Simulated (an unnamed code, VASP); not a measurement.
# Two plane-wave programs on SrTe

File INCAR:

```
PREC = Accurate
ENCUT = 500
EDIFF = 1E-6
ISMEAR = 0
SIGMA = 0.1
LREAL = False
LASPH = True
NELM = 120
ALGO = Normal
ISIF = 2
LWAVE = False
LCHARG = False
GGA = PE
NBANDS = 15
GGA_COMPAT = False
```

Contents of KPOINTS:

```
Automatic mesh
0
Gamma
  6 6 4
```

POSCAR

```
SrTe
1.0
    4.1548920098      0.0000000000      0.0000000000
   -2.0774460049      3.5982420305      0.0000000000
    0.0000000000      0.0000000000      4.0927453239
Sr Te
1 1
Direct
    0.3333333333      0.6666666667      0.0000000000
    0.6666666667      0.3333333333      0.5000000000
```

Input for the unnamed code:

```yaml
crystal:
  lattice:
    - [4.1548920098, 0.0, 0.0]
    - [-2.0774460049, 3.5982420305, 0.0]
    - [0.0, 0.0, 4.0927453239]
  atoms:
    - { symbol: Sr, position: [0.3333333333, 0.6666666667, 0.0] }
    - { symbol: Te, position: [0.6666666667, 0.3333333333, 0.5] }
basis:
  ecutwfc: 420
kpoints:
  mp_grid: { grid: [6, 6, 4] }
hamiltonian:
  xc: pbe
scf:
  occupations: { method: gaussian, width: 0.1 }
output:
  forces: true
  stress: true
  eigenvalues: true
```

Alike in both runs: task single point; functional PBE; k mesh 6 × 6 × 4; occupations gaussian, width 0.1 eV; no spin polarisation.

|  | VASP | unnamed code |
| --- | --- | --- |
| version | VASP 6.6.1 | unnamed code |
| potentials or method | VASP PAW PBE potentials, release 64 (Sr_sv, Te), cutoff 500 eV | scalar-relativistic, plane waves, PAW |
| valence electrons in the cell | 16 | 26 |

|  | VASP | unnamed code | unnamed code less VASP |
| --- | --- | --- | --- |
| gap on the k mesh at the Fermi level (eV) | 1.25 | 1.28 | +0.026 |
| least direct gap on the mesh (eV) | 1.49 | 1.52 | +0.028 |
| pressure (GPa) | 11.1 | 10.9 | -0.21 |
| traceless stress, the component that is largest in VASP (GPa) | -1.18 | -1.24 | -0.054 |

VASP's potentials hold 16 valence electrons a cell and the unnamed code's 26, so a difference there can come from the potentials and not from the codes.

Neither program's run includes spin-orbit coupling.
